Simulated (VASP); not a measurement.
# Mg3PN (Pm-3m) in VASP: a series of runs, part 2 of 3

VASP 6.6.1. Earlier steps stand in the parts before.

## Step 4: Single point, r2SCAN

POSCAR

```
Mg3PN
1.0
    4.1515493141      0.0000000000      0.0000000000
    0.0000000000      4.1515493141      0.0000000000
    0.0000000000      0.0000000000      4.1515493141
P N Mg
1 1 3
Direct
    0.0000000000      0.0000000000      0.0000000000
    0.5000000000      0.5000000000      0.5000000000
    0.5000000000      0.5000000000      0.0000000000
    0.5000000000      0.0000000000      0.5000000000
    0.0000000000      0.5000000000      0.5000000000
```

INCAR.step1

```
SYSTEM = Mg3PN
PREC = Accurate ; ENCUT = 520
ISMEAR = 0 ; SIGMA = 0.01
LREAL = .FALSE. ; LASPH = .TRUE.
NELM = 80 ; NBANDS = 16
GGA = PE ; ALGO = Normal
EDIFF = 1E-4 ; LWAVE = .TRUE.
LCHARG = .FALSE.
```

INCAR.step2

```
SYSTEM = Mg3PN
PREC = Accurate ; ENCUT = 520
EDIFF = 1E-6 ; ISMEAR = 0
SIGMA = 0.01 ; LREAL = .FALSE.
LASPH = .TRUE. ; NELM = 80
ALGO = Normal ; ISIF = 2
LWAVE = .FALSE. ; LCHARG = .FALSE.
METAGGA = R2SCAN ; LMIXTAU = .TRUE.
NBANDS = 16 ; ISTART = 1
```

KPOINTS

```
regular mesh
0
G
  6 6 6
  0 0 0
```

Potentials or basis: VASP PAW PBE potentials, release 64 (P, N, Mg).

Command:

```
$ cat potpaw_PBE.64/P/POTCAR potpaw_PBE.64/N/POTCAR potpaw_PBE.64/Mg/POTCAR > POTCAR
$ cp INCAR.step1 INCAR
$ mpirun -np 1 vasp_std > vasp.out
$ cp INCAR.step2 INCAR
$ mpirun -np 1 vasp_std > vasp.out
```

OUTCAR:

```text
SYSTEM = Mg3PN
   PREC = Accurate
   ENCUT = 520
   EDIFF = 1E-6
   ISMEAR = 0
   LREAL = .FALSE.
   LASPH = .TRUE.
   NELM = 80
   ISIF = 2
   METAGGA = R2SCAN
   ISTART = 1

 ion  position               nearest neighbor table
   1  0.000  0.000  0.000-   3 2.94   4 2.94   5 2.94   4 2.94   5 2.94   3 2.94   5 2.94   5 2.94
                             3 2.94   4 2.94   4 2.94   3 2.94
   2  0.500  0.500  0.500-   3 2.08   4 2.08   5 2.08   3 2.08   4 2.08   5 2.08
   3  0.500  0.500  0.000-   2 2.08   2 2.08   4 2.94   5 2.94   1 2.94   4 2.94   5 2.94   1 2.94
                             4 2.94   4 2.94   1 2.94   5 2.94   5 2.94   1 2.94
   4  0.500  0.000  0.500-   2 2.08   2 2.08   3 2.94   5 2.94   1 2.94   3 2.94   1 2.94   3 2.94
                             5 2.94   3 2.94   1 2.94   5 2.94   1 2.94   5 2.94
   5  0.000  0.500  0.500-   2 2.08   2 2.08   3 2.94   4 2.94   1 2.94   3 2.94   1 2.94   4 2.94
                             1 2.94   1 2.94   3 2.94   4 2.94   3 2.94   4 2.94

  LATTYP: Found a simple cubic cell.
 ALAT       =     4.1515493141

  Lattice vectors:

 A1 = (   4.1515493141,   0.0000000000,   0.0000000000)
 A2 = (   0.0000000000,   4.1515493141,   0.0000000000)
 A3 = (   0.0000000000,   0.0000000000,   4.1515493141)

Analysis of symmetry for initial positions (statically):
=====================================================================
 Subroutine PRICEL returns:
 Original cell was already a primitive cell.

 Routine SETGRP: Setting up the symmetry group for a
 simple cubic supercell.

 Subroutine GETGRP returns: Found 48 space group operations
 (whereof 48 operations were pure point group operations)
 out of a pool of 48 trial point group operations.

The static configuration has the point symmetry O_h .

Analysis of symmetry for dynamics (positions and initial velocities):
=====================================================================
 Subroutine PRICEL returns:
 Original cell was already a primitive cell.

 Routine SETGRP: Setting up the symmetry group for a
 simple cubic supercell.

 Subroutine GETGRP returns: Found 48 space group operations
 (whereof 48 operations were pure point group operations)
 out of a pool of 48 trial point group operations.

The dynamic configuration has the point symmetry O_h .

 Subroutine INISYM returns: Found 48 space group operations
 (whereof 48 operations are pure point group operations),
 and found     1 'primitive' translations

----------------------------------------------------------------------------------------

                                     Primitive cell

  volume of cell :      71.5535

  direct lattice vectors                    reciprocal lattice vectors
     4.151549314  0.000000000  0.000000000     0.240873930  0.000000000  0.000000000
     0.000000000  4.151549314  0.000000000     0.000000000  0.240873930  0.000000000
     0.000000000  0.000000000  4.151549314     0.000000000  0.000000000  0.240873930

  length of vectors
     4.151549314  4.151549314  4.151549314     0.240873930  0.240873930  0.240873930

  position of ions in fractional coordinates (direct lattice)
     0.000000000  0.000000000  0.000000000
     0.500000000  0.500000000  0.500000000
[... 40 lines left out ...]
  0.000000  0.000000  0.000000      1.000000
  0.166667  0.000000  0.000000      6.000000
  0.333333  0.000000  0.000000      6.000000
  0.500000  0.000000  0.000000      3.000000
  0.166667  0.166667  0.000000     12.000000
  0.333333  0.166667  0.000000     24.000000
[... 12 lines left out ...]
  0.500000  0.500000  0.333333      6.000000
  0.500000  0.500000  0.500000      1.000000
   k-points           NKPTS =     20   k-points in BZ     NKDIM =     20   number of bands    NBANDS=     16
   number of dos      NEDOS =    301   number of ions     NIONS =      5
   total plane-waves  NPLWV =  32768
   dimension x,y,z NGX =    32 NGY =   32 NGZ =   32
   dimension x,y,z NGXF=    64 NGYF=   64 NGZF=   64
   ions per type =               1   1   3
   NGX,Y,Z   is equivalent  to a cutoff of  12.81, 12.81, 12.81 a.u.
   NGXF,Y,Z  is equivalent  to a cutoff of  25.63, 25.63, 25.63 a.u.
 SYSTEM =  Mg3PN
   PREC   = accura    normal or accurate (medium, high low for compatibility)
   ISTART =      1    job   : 0-new  1-cont  2-samecut
   ICHARG =      0    charge: 1-file 2-atom 10-const
   ISPIN  =      1    spin polarized calculation?
   LNONCOLLINEAR =      F non collinear calculations
   LSORBIT =      F    spin-orbit coupling
   LASPH  =      T    aspherical Exc in radial PAW
   ENCUT  =  520.0 eV  38.22 Ry    6.18 a.u.   7.72  7.72  7.72*2*pi/ulx,y,z
   NELM   =     80;   NELMIN=  2; NELMDL=  0     # of ELM steps
   EDIFF  = 0.1E-05   stopping-criterion for ELM
   LREAL  =      F    real-space projection
   EDIFFG = 0.1E-04   stopping-criterion for IOM
   NSW    =      0    number of steps for IOM
   IBRION =     -1    ionic relax: 0-MD 1-quasi-New 2-CG
   NFREE  =      0    steps in history (QN), initial steepest desc. (CG)
   ISIF   =      2    stress and relaxation
   ISYM   =      2    0-nonsym 1-usesym 2-fastsym
   POTIM  = 0.5000    time-step for ionic-motion
   TEBEG  =    0.0;   TEEND  =   0.0 temperature during run
   PSTRESS=    0.0 pullay stress
   NELECT =      16.0000    total number of electrons
   NUPDOWN=      -1.0000    fix difference up-down
   EMIN   =  10.00;   EMAX   =-10.00  energy-range for DOS
   EFERMI =   0.00;   METHOD = LEGACY
   ISMEAR =     0;   SIGMA  =   0.01  broadening in eV -4-tet -1-fermi 0-gaus
   EFERMI_NEDOS =   21; number of points for ismear=-14 and -15
   IALGO  =     38    algorithm
   IMIX   =      4    mixing-type and parameters
     AMIX     =   0.40;   BMIX     =  1.00
     AMIX_MAG =   1.60;   BMIX_MAG =  1.00
  volume/ion in A,a.u.               =      14.31        96.57
  Fermi-wavevector in a.u.,A,eV,Ry     =   0.993660  1.877746 13.433860  0.987361
  Thomas-Fermi vector in A             =   2.125558
   LORBIT       =      0    0 simple, 1 ext, 2 COOP (PROOUT), +10 PAW based schemes
   METAGGA = R2SCAN    functional components
   LHFCALC =     F    Hartree Fock is set to
   AEXX    =    0.0000 exact exchange contribution
   IVDW    =     0    specifies the selected vdW correction
   LEPSILON=     F    determine dielectric tensor
   LRPA    =     F    only Hartree local field effects (RPA)
 non-spin polarized calculation
 Gauss-broadening in eV      SIGMA  =   0.01
  energy-cutoff  :      520.00
  volume of cell :       71.55
 maximum number of plane-waves:      1956
 NGX is ok and might be reduce to    32

 number of electron      16.0000001 magnetization

 Free energy of the ion-electron system (eV)
  ---------------------------------------------------
  ext. energy  EPLUGINS =         0.00000000
  ---------------------------------------------------
  free energy    TOTEN  =       -35.05692185 eV

  energy without entropy =      -35.05692185  energy(sigma->0) =      -35.05692185

 E-fermi :   4.5515     XC(G=0): -10.5051

 val. band max:        4.4789018245   @ k =   0.0000   0.0000   0.0000
 cond. band min:       6.6713443424   @ k =   0.0000   0.0000   0.0000
 fundamental gap:      2.1924425179
 Fermi energy:         4.5515451745

 k-point     1 :       0.0000    0.0000    0.0000
  band No.  band energies     occupation
      1     -10.2319      2.00000
      2      -5.5548      2.00000
      3       0.9060      2.00000
      4       0.9060      2.00000
      5       0.9060      2.00000
      6       4.4789      2.00000
[... 357 lines left out ...]
      3       0.4991      2.00000
      4       0.4991      2.00000
      5       0.4991      2.00000
      6       1.1462      2.00000
[... 8 lines left out ...]
     15      13.8410      0.00000
     16      16.8978      0.00000

------------------------ aborting loop because EDIFF is reached ----------------------------------------

  FORCE on cell =-STRESS in cart. coord.  units (eV):
  Direction    XX          YY          ZZ          XY          YZ          ZX
  --------------------------------------------------------------------------------------
  -------------------------------------------------------------------------------------
  Total       -0.2258114     -0.2258114     -0.2258114     -0.0000000     -0.0000000      0.0000000
  in kB       -5.0562197     -5.0562197     -5.0562197     -0.0000000     -0.0000000      0.0000000
  external PRESSURE =      -5.0562197 kB  Pullay stress =       0.0000000 kB

 VOLUME and BASIS-vectors are now :
 -----------------------------------------------------------------------------
  energy-cutoff  :      520.00
  volume of cell :       71.55
      direct lattice vectors                 reciprocal lattice vectors
     4.151549314  0.000000000  0.000000000     0.240873930  0.000000000  0.000000000
     0.000000000  4.151549314  0.000000000     0.000000000  0.240873930  0.000000000
     0.000000000  0.000000000  4.151549314     0.000000000  0.000000000  0.240873930

 POSITION                                       TOTAL-FORCE (eV/Angst)
 -----------------------------------------------------------------------------------
      0.00000      0.00000      0.00000         0.000000      0.000000      0.000000
      2.07577      2.07577      2.07577         0.000000      0.000000      0.000000
      2.07577      2.07577      0.00000         0.000000      0.000000      0.000000
      2.07577      0.00000      2.07577         0.000000      0.000000      0.000000
      0.00000      2.07577      2.07577         0.000000      0.000000      0.000000
 -----------------------------------------------------------------------------------
    total drift:                                0.000000      0.000000     -0.000000

  FREE ENERGIE OF THE ION-ELECTRON SYSTEM (eV)
  ---------------------------------------------------
  free  energy   TOTEN  =       -35.0569218527 eV

  energy  without entropy=      -35.0569218527  energy(sigma->0) =      -35.05692185
```

Run time: 69 s. Hardware: 1 thread of Intel Xeon 8481C, shared host; peak memory 0.2 GiB.

What came out:

```
Free energy            : -35.0569 eV
Pressure               : -0.5 GPa
Band gap on the k mesh : 2.19 eV
```

Caveat: the PAW data sets were made with another functional, which shifts forces and pressure a little.

## Step 5: Relaxation of cell and atoms, PBE

This run uses another cell than the first one, of 13.56 Å³/atom.

INCAR

```
SYSTEM = Mg3PN
  PREC = Accurate
  ENCUT = 600
  EDIFF = 1E-7
  ISMEAR = -1
  SIGMA = 0.02
  LREAL = .FALSE.
  LASPH = .TRUE.
  NELM = 80
  ALGO = Normal
  ISIF = 3
  LWAVE = .FALSE.
  LCHARG = .FALSE.
  GGA = PE
  IBRION = 2
  NSW = 80
  EDIFFG = -0.005
```

KPOINTS

```
Automatic mesh
0
G
  6 6 6
  0 0 0
```

POSCAR: that of step 4 with these lines changed.

```diff
@@ -2,5 +2,5 @@
 1.0
-    4.1515493141      0.0000000000      0.0000000000
-    0.0000000000      4.1515493141      0.0000000000
-    0.0000000000      0.0000000000      4.1515493141
+    4.0774939400      0.0000000000      0.0000000000
+    0.0000000000      4.0774939400      0.0000000000
+    0.0000000000      0.0000000000      4.0774939400
 P N Mg
```

Command:

```
$ cat potpaw_PBE.64/P/POTCAR potpaw_PBE.64/N/POTCAR potpaw_PBE.64/Mg/POTCAR > POTCAR
$ mpirun -np 1 vasp_std > vasp.out
```

Wall time 59 s (1 thread of Intel Xeon 8481C, shared host); peak memory 0.22 GiB.

It converged, with:

```
Free energy                           : -21.9246 eV
Relaxed volume                        : 14.59 Å³/atom
Relaxed cell                          : a = 4.178 Å, b = 4.178 Å, c = 4.178 Å, α = 90.00°, β = 90.00°, γ = 90.00°
Space group after relaxing (to 0.1 Å) : Pm-3m (No. 221)
Energy gained by relaxing             : 23.9 meV/atom
Ionic steps                           : 3
Pressure after relaxing               : 0.0 GPa
Band gap on the k mesh                : 1.76 eV
```

The path:
| step | energy change (eV) | largest force (eV/Å) | pressure (GPa) | volume (Å³) |
| --- | --- | --- | --- | --- |
| 1 | 0.0000 | 0.0000 | 7.89 | 67.79 |
| 2 | -0.1093 | 0.0000 | -1.94 | 74.56 |
| 3 | -0.1193 | 0.0000 | 0.02 | 72.93 |

Final structure:
```yaml
crystal:
  lattice:
    - [4.17801, 0.00000, 0.00000]
    - [0.00000, 4.17801, 0.00000]
    - [0.00000, 0.00000, 4.17801]
  atoms:
    - { symbol: P, position: [0.00000, 0.00000, 0.00000] }
    - { symbol: N, position: [0.50000, 0.50000, 0.50000] }
    - { symbol: Mg, position: [0.50000, 0.50000, 0.00000] }
    - { symbol: Mg, position: [0.50000, 0.00000, 0.50000] }
    - { symbol: Mg, position: [0.00000, 0.50000, 0.50000] }
```

Levels at points of the mesh, in eV from the valence-band top:
```
           k point  band 5  band 6  band 7  band 8  band 9  band 10  band 11  band 12
(0.00, 0.00, 0.00)   -3.41    0.00    0.00    0.00    1.76     1.76     1.86     6.88
(0.50, 0.00, 0.00)   -2.80   -2.80   -0.95   -0.95    2.81     4.00     5.80     5.93
(0.50, 0.50, 0.00)   -2.61   -0.86   -0.86   -0.43    1.76     2.60     4.16     4.16
(0.50, 0.50, 0.50)   -3.89   -3.17   -3.17   -3.17    4.32     4.32     4.32     7.99
```

## Step 6: Single point, LDA

This run uses another cell than the first one, of 13.85 Å³/atom.

INCAR

```
ALGO = Normal
EDIFF = 1E-7
ENCUT = 520
GGA = CA
ISIF = 2
ISMEAR = -1
LASPH = T
LCHARG = F
LREAL = F
LWAVE = F
NBANDS = 16
NELM = 80
PREC = Accurate
SIGMA = 0.02
```

KPOINTS

```
k-points
0
Gamma
  6 6 6
```

POSCAR: that of step 5 with these lines changed.

```diff
@@ -2,5 +2,5 @@
 1.0
-    4.0774939400      0.0000000000      0.0000000000
-    0.0000000000      4.0774939400      0.0000000000
-    0.0000000000      0.0000000000      4.0774939400
+    4.1061029164      0.0000000000      0.0000000000
+    0.0000000000      4.1061029164      0.0000000000
+    0.0000000000      0.0000000000      4.1061029164
 P N Mg
```

Potentials or basis: VASP PAW LDA potentials, release 64 (P, N, Mg).

Command:

```
$ cat potpaw_LDA.64/P/POTCAR potpaw_LDA.64/N/POTCAR potpaw_LDA.64/Mg/POTCAR > POTCAR
$ mpirun -np 1 vasp_std > vasp.out
```

Run time: 16 s. Hardware: 1 thread of Intel Xeon 8481C, shared host; peak memory 0.16 GiB.

Results (log left out):

| Property | Result |
| --- | --- |
| Free energy | -24.8953 eV |
| Pressure | -0.6 GPa |
| Band gap on the k mesh | 1.67 eV |

Levels at points of the mesh, in eV from the valence-band top:
| k point | band 4 | band 5 | band 6 | band 7 | band 8 | band 9 | band 10 | band 11 | band 12 | band 13 |
| --- | --- | --- | --- | --- | --- | --- | --- | --- | --- | --- |
| (0.00, 0.00, 0.00) | -3.62 | -3.62 | 0.00 | 0.00 | 0.00 | 1.67 | 1.67 | 2.17 | 6.84 | 6.84 |
| (0.50, 0.00, 0.00) | -3.35 | -3.00 | -3.00 | -1.02 | -1.02 | 2.72 | 4.15 | 5.92 | 6.00 | 6.00 |
| (0.50, 0.50, 0.00) | -5.50 | -2.80 | -0.94 | -0.94 | -0.46 | 1.82 | 2.63 | 4.10 | 4.10 | 8.60 |
| (0.50, 0.50, 0.50) | -4.14 | -4.14 | -3.35 | -3.35 | -3.35 | 4.37 | 4.37 | 4.37 | 8.36 | 8.64 |

A k mesh can miss the band edges.

(Continued in part 3 of 3.)
